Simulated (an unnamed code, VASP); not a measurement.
## Ge in VASP and in the unnamed code

```xyz
3
Lattice="-2.6114 2.6114 2.6114 2.6114 -2.6114 2.6114 2.6114 2.6114 -2.6114" Properties=species:S:1:pos:R:3 pbc="T T T"
Ge    0.0000    2.6114    0.0000
Ge    0.0000    0.0000    2.6114
Ge    2.6114    0.0000    0.0000
```

Alike in both runs: functional PBE; k mesh 6 × 6 × 6; occupations gaussian, width 0.1 eV; no spin polarisation.

The unnamed code relaxed the structure, and its values are those at the end. VASP's run is a single point on that final structure, the one shown.

|  | VASP | unnamed code |
| --- | --- | --- |
| version | VASP 6.6.1 | unnamed code |
| potentials or method | VASP PAW PBE potentials, release 64 (Ge_d), cutoff 500 eV | scalar-relativistic, plane waves, PAW |
| valence electrons in the cell | 42 | 42 |

|  | VASP | unnamed code | unnamed code less VASP |
| --- | --- | --- | --- |
| gap on the k mesh at the Fermi level (eV) | none | none | - |
| pressure (GPa) | -0.1 | 0.1 | +0.19 |

A gap of «none» marks a metal or a gap that the smearing closes. The functional is the same, so the differences come from potentials, cutoffs and numerics.

Time and hardware:

- unnamed code: 10 s of wall time on 1 thread of an Arm Neoverse V2, started by `dft run input.yaml --threads 1 --pin off --max-ram 2048MiB --backend cpu --events-out ev --progress --plain --runs-dir out`.

Each time is that of a single run on a shared host, so it is rough. The unnamed code's time covers its whole relaxation, of 7 steps. The unnamed code was a development build. These times show the scale of the cost.
